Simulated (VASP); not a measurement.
The system is TaRu.

```
Ta Ru
1.0
     3.18700    0.00000    0.00000
     0.00000    3.18700    0.00000
     0.00000    0.00000    3.18700
Ta Ru
1 1
Direct
  0.50000 0.50000 0.50000
  0.00000 0.00000 0.00000
```

```yaml
Program: VASP 6.6.1
Task: relaxation of cell and atoms
Functional: LDA
Potentials_or_basis: VASP PAW LDA potentials, release 64 (Ta_pv, Ru_pv)
Cutoff: 500 eV
k_mesh: 10 × 10 × 10
Occupations: fermi-dirac, width 0.05 eV
Spin: no spin polarisation
```

At the start: pressure -15.4 GPa; volume 16.19 Å³/atom.

Question: Where does the relaxation end?

Answer: Over 7 steps the energy falls by 48.7 meV/atom and the volume is 15.22 Å³/atom (-5.9 %); space group Pm-3m (No. 221, to 0.1 Å) before and after.

Step by step:
```csv
step,energy change (eV),largest force (eV/Å),pressure (GPa),volume (Å³)
1,0.0000,0.0000,-15.37,32.37
2,0.8233,0.0000,71.08,25.63
3,-0.0970,0.0000,-1.18,30.58
4,-0.0974,0.0000,-0.29,30.48
5,-0.0975,0.0000,0.05,30.44
6,-0.0975,0.0000,-0.13,30.46
7,-0.0975,0.0000,0.00,30.45
```

Final structure:
```yaml
crystal:
  lattice:
    - [3.12256, 0.00000, 0.00000]
    - [0.00000, 3.12256, 0.00000]
    - [0.00000, 0.00000, 3.12256]
  atoms:
    - { symbol: Ta, position: [0.50000, 0.50000, 0.50000] }
    - { symbol: Ru, position: [0.00000, 0.00000, 0.00000] }
```

The LDA cell relaxation behind this (2 atoms in its input) needed 1.8 min of wall time on one MPI rank of Intel Xeon 8481C. The command was `mpirun -np 1 vasp_std > vasp.out`. The host was shared with other jobs.
